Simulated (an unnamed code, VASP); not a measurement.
# Two plane-wave programs on WS2

```
CELL_PARAMETERS angstrom
3.18352 0.00000 0.00000
-1.59176 2.75701 0.00000
0.00000 0.00000 16.95058
ATOMIC_POSITIONS crystal
W 0.00000 0.00000 0.00000
S 0.33333 0.66667 0.09200
S 0.33333 0.66667 0.90800
```

Alike in both runs: task relaxation of cell and atoms; functional RPBE; dispersion D3(BJ); k mesh 10 × 10 × 2; occupations fermi-dirac, width 0.05 eV; no spin polarisation.

|  | VASP | unnamed code |
| --- | --- | --- |
| version | VASP 6.6.1 | unnamed code |
| potentials or method | VASP PAW PBE potentials, release 64 (W_sv, S) | unnamed-code PAW |
| plane-wave cutoff (eV) | 600 | 420 |
| valence electrons in the cell | 26 | 26 |

VASP gave:

| Quantity | Value |
| --- | --- |
| relaxed volume (Å³/atom) | 45.35 |
| relaxed length of the cell vector where the two differ most in proportion (Å) | 17.188 |

Task: What did the unnamed code give for the same quantities?

Result: Relaxed volume (Å³/atom): 17.09; relaxed length of the cell vector where the two differ most in proportion (Å): 6.514.

VASP's potentials were made for PBE, not for RPBE. One of these differences is far larger than is usual between the two programs; its cause wasn't traced.

Neither program's run includes spin-orbit coupling. Noted on the unnamed code's run: the volume moved by over 15 %; the plane-wave basis is chosen anew once the cell has moved, so the energies of steps on either side of that aren't comparable.

Time and hardware:

|  | VASP | unnamed code |
| --- | --- | --- |
| wall time | not given | 210 s |
| run on | 1 core | 2 threads |
| processor | Intel Xeon 8259CL | Intel Xeon at 2.5 GHz (Skylake/Cascade Lake) |
| launch command | `mpirun -np 1 vasp_std > vasp.out` | `dft run input.yaml --threads 2 --pin off --max-ram 5632MiB --backend cpu --events-out ev --progress --plain --runs-dir out` |

Each run was timed once on a shared host, so it is rough. The unnamed code's time covers its whole relaxation, of 38 steps. The unnamed code was a development build.
